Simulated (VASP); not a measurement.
# LiY16 in VASP: relaxation of the atoms with PBE

Aim: the relaxation of the atoms of LiY16 with PBE.

Everything below comes from runs of VASP 6.6.1. Logs are shortened: lines on timing, memory, paths and dates and some standing lists are left out, and cuts for length are marked.

## 1. The cell of the first run

The cell holds a slab with vacuum, 17 atoms: a = 7.313 Å, b = 7.313 Å, c = 23.979 Å, α = 90.00°, β = 90.00°, γ = 120.00°.

## 2. Relaxation of the atoms, PBE

The input, INCAR:

```
SYSTEM = LiY16
PREC = Accurate
ENCUT = 650
EDIFF = 1E-7
ISMEAR = 0
SIGMA = 0.1
LREAL = .False.
LASPH = .True.
NELM = 120
ALGO = Normal
ISIF = 2
LWAVE = .False.
LCHARG = .False.
LDIPOL = .True.
IDIPOL = 3
DIPOL = 0.5 0.5 0.360
GGA = PE
IBRION = 2
NSW = 36
EDIFFG = -0.025
GGA_COMPAT = .False.
NELMIN = 4
NELMDL = -8
KPAR = 8
```

The input, KPOINTS:

```
regular mesh
0
Gamma
  6 6 1
  0 0 0
```

The input, POSCAR:

```
LiY16
1.0
    7.3129608298      0.0000000000      0.0000000000
   -3.6564804149      6.3332098555      0.0000000000
    0.0000000000      0.0000000000     23.9791506644
Y Li
16 1
Selective dynamics
Direct
    0.3333333333      0.1666666667      0.1668115796  F F F
    0.3333333333      0.6666666667      0.1668115796  F F F
    0.8333333333      0.1666666667      0.1668115796  F F F
    0.8333333333      0.6666666667      0.1668115796  F F F
    0.1666666667      0.3333333333      0.2851230030  F F F
    0.1666666667      0.8333333333      0.2851230030  F F F
    0.6666666667      0.3333333333      0.2851230030  F F F
    0.6666666667      0.8333333333      0.2851230030  F F F
    0.3333333333      0.1666666667      0.4049493640  F F F
    0.3333333333      0.6666666667      0.4049493640  F F F
    0.8333333333      0.1666666667      0.4049493640  F F F
    0.8333333333      0.6666666667      0.4049493640  F F F
    0.1666666667      0.3333333333      0.5204167086  F F F
    0.1666666667      0.8333333333      0.5204167086  F F F
    0.6666666667      0.3333333333      0.5204167086  F F F
    0.6666666667      0.8333333333      0.5204167086  F F F
    0.5000000000      0.5000000000      0.6155565848  F F T
```

Potentials or basis: VASP PAW PBE potentials, release 64 (Y_sv, Li_sv).

Run with:

```
> cat potpaw_PBE.64/Y_sv/POTCAR potpaw_PBE.64/Li_sv/POTCAR > POTCAR
> mpirun -np 8 vasp_std > vasp.out
```

OUTCAR:

```text
SYSTEM = LiY16
   PREC = Accurate
   ENCUT = 650
   EDIFF = 1E-7
   ISMEAR = 0
   LREAL = .False.
   LASPH = .True.
   NELM = 120
   ISIF = 2
   GGA = PE
   IBRION = 2
   NSW = 36
   EDIFFG = -0.025
   NELMIN = 4
   NELMDL = -8

 ion  position               nearest neighbor table
   1  0.333  0.167  0.167-   5 3.54   7 3.54   6 3.54   3 3.66   3 3.66   2 3.66   2 3.66   4 3.66
                             4 3.66
   2  0.333  0.667  0.167-   6 3.54   8 3.54   5 3.54   4 3.66   4 3.66   3 3.66   1 3.66   1 3.66
                             3 3.66
   3  0.833  0.167  0.167-   7 3.54   5 3.54   8 3.54   1 3.66   1 3.66   2 3.66   4 3.66   4 3.66
                             2 3.66
   4  0.833  0.667  0.167-   8 3.54   6 3.54   7 3.54   2 3.66   2 3.66   1 3.66   3 3.66   3 3.66
                             1 3.66
   5  0.167  0.333  0.285-   1 3.54   3 3.54   2 3.54   9 3.57  11 3.57  10 3.57   7 3.66   7 3.66
                             6 3.66   6 3.66   8 3.66   8 3.66
   6  0.167  0.833  0.285-   2 3.54   4 3.54   1 3.54  10 3.57  12 3.57   9 3.57   8 3.66   8 3.66
                             7 3.66   5 3.66   5 3.66   7 3.66
   7  0.667  0.333  0.285-   3 3.54   1 3.54   4 3.54  11 3.57   9 3.57  12 3.57   5 3.66   5 3.66
                             6 3.66   8 3.66   8 3.66   6 3.66
   8  0.667  0.833  0.285-   4 3.54   2 3.54   3 3.54  12 3.57  10 3.57  11 3.57   6 3.66   6 3.66
                             5 3.66   7 3.66   7 3.66   5 3.66
   9  0.333  0.167  0.405-  13 3.48  15 3.48  14 3.48   5 3.57   7 3.57   6 3.57  11 3.66  11 3.66
                            10 3.66  10 3.66  12 3.66  12 3.66
  10  0.333  0.667  0.405-  14 3.48  16 3.48  13 3.48   6 3.57   8 3.57   5 3.57  12 3.66  12 3.66
                            11 3.66   9 3.66   9 3.66  11 3.66
  11  0.833  0.167  0.405-  15 3.48  13 3.48  16 3.48   7 3.57   5 3.57   8 3.57   9 3.66   9 3.66
                            10 3.66  12 3.66  12 3.66  10 3.66
  12  0.833  0.667  0.405-  16 3.48  14 3.48  15 3.48   8 3.57   6 3.57   7 3.57  10 3.66  10 3.66
                             9 3.66  11 3.66  11 3.66   9 3.66
  13  0.167  0.333  0.520-  17 3.11   9 3.48  11 3.48  10 3.48  15 3.66  15 3.66  14 3.66  14 3.66
                            16 3.66  16 3.66
  14  0.167  0.833  0.520-  10 3.48  12 3.48   9 3.48  16 3.66  16 3.66  13 3.66  13 3.66  15 3.66
                            15 3.66
  15  0.667  0.333  0.520-  17 3.11  11 3.48   9 3.48  12 3.48  13 3.66  13 3.66  14 3.66  16 3.66
                            16 3.66  14 3.66
  16  0.667  0.833  0.520-  17 3.11  12 3.48  10 3.48  11 3.48  14 3.66  14 3.66  13 3.66  15 3.66
                            15 3.66  13 3.66
  17  0.500  0.500  0.616-  13 3.11  16 3.11  15 3.11

  LATTYP: Found a hexagonal cell.
 ALAT       =     7.3129608298
 C/A-ratio  =     3.2789934505

  Lattice vectors:

 A1 = (   7.3129608298,   0.0000000000,   0.0000000000)
 A2 = (  -3.6564804149,   6.3332098555,   0.0000000000)
 A3 = (   0.0000000000,   0.0000000000,  23.9791506644)

Analysis of symmetry for initial positions (statically):
=====================================================================
 Subroutine PRICEL returns:
 Original cell was already a primitive cell.

 Routine SETGRP: Setting up the symmetry group for a
 hexagonal supercell.

 Subroutine GETGRP returns: Found  6 space group operations
 (whereof  2 operations were pure point group operations)
 out of a pool of 24 trial point group operations.

The static configuration has the point symmetry C_1h.
 The point group associated with its full space group is C_3v.

Analysis of symmetry for dynamics (positions and initial velocities):
=====================================================================
 Subroutine PRICEL returns:
 Original cell was already a primitive cell.

 Routine SETGRP: Setting up the symmetry group for a
 hexagonal supercell.

 Subroutine GETGRP returns: Found  6 space group operations
 (whereof  2 operations were pure point group operations)
 out of a pool of 24 trial point group operations.

The dynamic configuration has the point symmetry C_1h.
 The point group associated with its full space group is C_3v.

Analysis of constrained symmetry for selective dynamics:
=====================================================================
 Subroutine PRICEL returns:
 Original cell was already a primitive cell.

 Routine SETGRP: Setting up the symmetry group for a
 hexagonal supercell.

 Subroutine GETGRP returns: Found  6 space group operations
 (whereof  2 operations were pure point group operations)
 out of a pool of 24 trial point group operations.

The constrained configuration has the point symmetry C_1h.
 The point group associated with its full space group is C_3v.

 Subroutine INISYM returns: Found  6 space group operations
 (whereof  2 operations are pure point group operations),
 and found     1 'primitive' translations

----------------------------------------------------------------------------------------

                                     Primitive cell

[... 50 lines left out ...]

 KPOINTS: regular mesh

Automatic generation of k-mesh.
 Grid dimensions read from file:
 generate k-points for:    6    6    1

 Generating k-lattice:

  Cartesian coordinates                     Fractional coordinates (reciprocal lattice)
     0.022790587  0.013158151  0.000000000     0.166666667  0.000000000  0.000000000
     0.000000000  0.026316303  0.000000000     0.000000000  0.166666667  0.000000000
     0.000000000  0.000000000  0.041702895     0.000000000  0.000000000  1.000000000

  Length of vectors
     0.026316303  0.026316303  0.041702895

  Shift w.r.t. Gamma in fractional coordinates (k-lattice)
     0.000000000  0.000000000  0.000000000

 Subroutine IBZKPT returns following result:
 ===========================================

 Found      7 irreducible k-points:

 Following reciprocal coordinates:
            Coordinates               Weight
  0.000000  0.000000  0.000000      1.000000
  0.166667  0.000000  0.000000      6.000000
  0.333333  0.000000  0.000000      6.000000
  0.500000  0.000000  0.000000      3.000000
  0.166667  0.166667  0.000000      6.000000
  0.333333  0.166667  0.000000     12.000000
  0.333333  0.333333  0.000000      2.000000
   k-points           NKPTS =      7   k-points in BZ     NKDIM =      7   number of bands    NBANDS=    107
   number of dos      NEDOS =    301   number of ions     NIONS =     17
   total plane-waves  NPLWV = 819200
   dimension x,y,z NGX =    64 NGY =   64 NGZ =  200
   dimension x,y,z NGXF=   128 NGYF=  128 NGZF=  400
   ions per type =              16   1
   NGX,Y,Z   is equivalent  to a cutoff of  14.55, 14.55, 13.87 a.u.
   NGXF,Y,Z  is equivalent  to a cutoff of  29.10, 29.10, 27.73 a.u.
 SYSTEM =  LiY16
   PREC   = accura    normal or accurate (medium, high low for compatibility)
   ISTART =      0    job   : 0-new  1-cont  2-samecut
   ICHARG =      2    charge: 1-file 2-atom 10-const
   ISPIN  =      1    spin polarized calculation?
   LNONCOLLINEAR =      F non collinear calculations
   LSORBIT =      F    spin-orbit coupling
   LASPH  =      T    aspherical Exc in radial PAW
   ENCUT  =  650.0 eV  47.77 Ry    6.91 a.u.  15.20 15.20 49.85*2*pi/ulx,y,z
   NELM   =    120;   NELMIN=  4; NELMDL= -8     # of ELM steps
   EDIFF  = 0.1E-06   stopping-criterion for ELM
   LREAL  =      F    real-space projection
   EDIFFG = -.3E-01   stopping-criterion for IOM
   NSW    =     36    number of steps for IOM
   IBRION =      2    ionic relax: 0-MD 1-quasi-New 2-CG
   NFREE  =      1    steps in history (QN), initial steepest desc. (CG)
   ISIF   =      2    stress and relaxation
   ISYM   =      2    0-nonsym 1-usesym 2-fastsym
   POTIM  = 0.5000    time-step for ionic-motion
   TEBEG  =    0.0;   TEEND  =   0.0 temperature during run
   PSTRESS=    0.0 pullay stress
   NELECT =     179.0000    total number of electrons
   NUPDOWN=      -1.0000    fix difference up-down
   EMIN   =  10.00;   EMAX   =-10.00  energy-range for DOS
   EFERMI =   0.00;   METHOD = LEGACY
   ISMEAR =     0;   SIGMA  =   0.10  broadening in eV -4-tet -1-fermi 0-gaus
   EFERMI_NEDOS =   21; number of points for ismear=-14 and -15
   IALGO  =     38    algorithm
   IMIX   =      4    mixing-type and parameters
     AMIX     =   0.40;   BMIX     =  1.00
     AMIX_MAG =   1.60;   BMIX_MAG =  1.00
  volume/ion in A,a.u.               =      65.33       440.86
  Fermi-wavevector in a.u.,A,eV,Ry     =   0.890927  1.683608 10.799641  0.793751
  Thomas-Fermi vector in A             =   2.012681
   LORBIT       =      0    0 simple, 1 ext, 2 COOP (PROOUT), +10 PAW based schemes
   GGA     = PE    functional components
   LHFCALC =     F    Hartree Fock is set to
   AEXX    =    0.0000 exact exchange contribution
   IVDW    =     0    specifies the selected vdW correction
   LEPSILON=     F    determine dielectric tensor
   LRPA    =     F    only Hartree local field effects (RPA)
 conjugate gradient relaxation of ions
 non-spin polarized calculation
 Gauss-broadening in eV      SIGMA  =   0.10
  energy-cutoff  :      650.00
  volume of cell :     1110.58
 maximum number of plane-waves:     41901
 NGX is ok and might be reduce to    64

--------------------------------------- Ionic step        1  -------------------------------------------

 number of electron     179.0000009 magnetization

 Free energy of the ion-electron system (eV)
  ---------------------------------------------------
  ext. energy  EPLUGINS =         0.00000000
  ---------------------------------------------------
  free energy    TOTEN  =       -99.00699396 eV

  energy without entropy =      -98.79721662  energy(sigma->0) =      -98.90210529

------------------------ aborting loop because EDIFF is reached ----------------------------------------

  FORCE on cell =-STRESS in cart. coord.  units (eV):
  Direction    XX          YY          ZZ          XY          YZ          ZX
  --------------------------------------------------------------------------------------
  -------------------------------------------------------------------------------------
  Total       -5.9195622     -5.9195622      0.5022419      0.0000000     -0.0000000      0.0000000
  in kB       -8.5398304     -8.5398304      0.7245570      0.0000000     -0.0000000      0.0000000
  external PRESSURE =      -5.4517013 kB  Pullay stress =       0.0000000 kB
[... 134 lines left out ...]
  FREE ENERGIE OF THE ION-ELECTRON SYSTEM (eV)
  ---------------------------------------------------
  free  energy   TOTEN  =       -99.1103261525 eV

  energy  without entropy=      -98.9019273372  energy(sigma->0) =      -99.00612674

 dipolmoment           0.000000      0.000000      0.005731 electrons x Angstroem

--------------------------------------- Ionic step        4  -------------------------------------------

 number of electron     179.0000007 magnetization

 dipolmoment           0.000000      0.000000     -0.066046 electrons x Angstroem

 Free energy of the ion-electron system (eV)
  ---------------------------------------------------
  ext. energy  EPLUGINS =         0.00000000
  ---------------------------------------------------
  free energy    TOTEN  =       -99.16680794 eV

  energy without entropy =      -98.95934109  energy(sigma->0) =      -99.06307452

 E-fermi :  -0.0468     XC(G=0):  -5.4375

 val. band max:       -0.0517739839   @ k =   0.3333   0.0000   0.0000
 cond. band min:      -0.0462289736   @ k =   0.5000   0.0000   0.0000
 fundamental gap:      0.0055450103
 Fermi energy:        -0.0468206802

 k-point     1 :       0.0000    0.0000    0.0000
  band No.  band energies     occupation
      1     -47.6674      2.00000
      2     -43.2247      2.00000
      3     -43.1924      2.00000
      4     -43.1910      2.00000
      5     -43.1910      2.00000
      6     -43.1421      2.00000
[... 717 lines left out ...]
    100       0.3939      0.00000
    101       0.4419      0.00000
 [bands above 101 left out]

------------------------ aborting loop because EDIFF is reached ----------------------------------------

 vacuum level on the upper side and lower side of the slab       (xc-potential included)        -0.436        -0.116

  FORCE on cell =-STRESS in cart. coord.  units (eV):
  Direction    XX          YY          ZZ          XY          YZ          ZX
  --------------------------------------------------------------------------------------
  -------------------------------------------------------------------------------------
  Total       -6.3375140     -6.3375140     -1.3246776      0.0000000     -0.0000000      0.0000000
  in kB       -9.1427867     -9.1427867     -1.9110403      0.0000000     -0.0000000      0.0000000
  external PRESSURE =      -6.7322046 kB  Pullay stress =       0.0000000 kB
[... 32 lines left out ...]
  FREE ENERGIE OF THE ION-ELECTRON SYSTEM (eV)
  ---------------------------------------------------
  free  energy   TOTEN  =       -99.1668079389 eV

  energy  without entropy=      -98.9593410925  energy(sigma->0) =      -99.06307452

 reached required accuracy - stopping structural energy minimisation

 vacuum level on the upper side and lower side of the slab         2.607         2.934
```

Run time: 1.8 h. Hardware: 8 MPI ranks of AMD EPYC 7R13 (Zen 3), shared host; peak memory 2.2 GiB.

What came out:

| Quantity | Value |
| --- | --- |
| Free energy | -99.1668 eV |
| Energy gained by relaxing | 9.4 meV/atom |
| Ionic steps | 4 |
| Band gap on the k mesh | zero (an odd number of electrons rules out a gap without spin polarisation) |

The path:
```tsv
step	energy change (eV)	largest force on free atoms (eV/Å)	pressure (GPa)
1	0.0000	0.8312	-0.55
2	-0.0314	0.7343	-0.56
3	-0.1033	0.4660	-0.60
4	-0.1598	0.0239	-0.67
```

Final structure:
```
CELL_PARAMETERS angstrom
7.31296 0.00000 0.00000
-3.65648 6.33321 0.00000
0.00000 0.00000 23.97915
ATOMIC_POSITIONS crystal
Y 0.33333 0.16667 0.16681
Y 0.33333 0.66667 0.16681
Y 0.83333 0.16667 0.16681
Y 0.83333 0.66667 0.16681
Y 0.16667 0.33333 0.28512
Y 0.16667 0.83333 0.28512
Y 0.66667 0.33333 0.28512
Y 0.66667 0.83333 0.28512
Y 0.33333 0.16667 0.40495
Y 0.33333 0.66667 0.40495
Y 0.83333 0.16667 0.40495
Y 0.83333 0.66667 0.40495
Y 0.16667 0.33333 0.52042
Y 0.16667 0.83333 0.52042
Y 0.66667 0.33333 0.52042
Y 0.66667 0.83333 0.52042
Li 0.50000 0.50000 0.63228
```

Levels at points of the mesh, in eV from the Fermi level:
```tsv
k point	band 88	band 89	band 90	band 91	band 92	band 93
(0.00, 0.00, 0.00)	-0.18	-0.06	-0.06	-0.04	0.15	0.48
(0.50, 0.00, 0.00)	-0.07	-0.04	-0.02	0.00	0.11	0.11
```
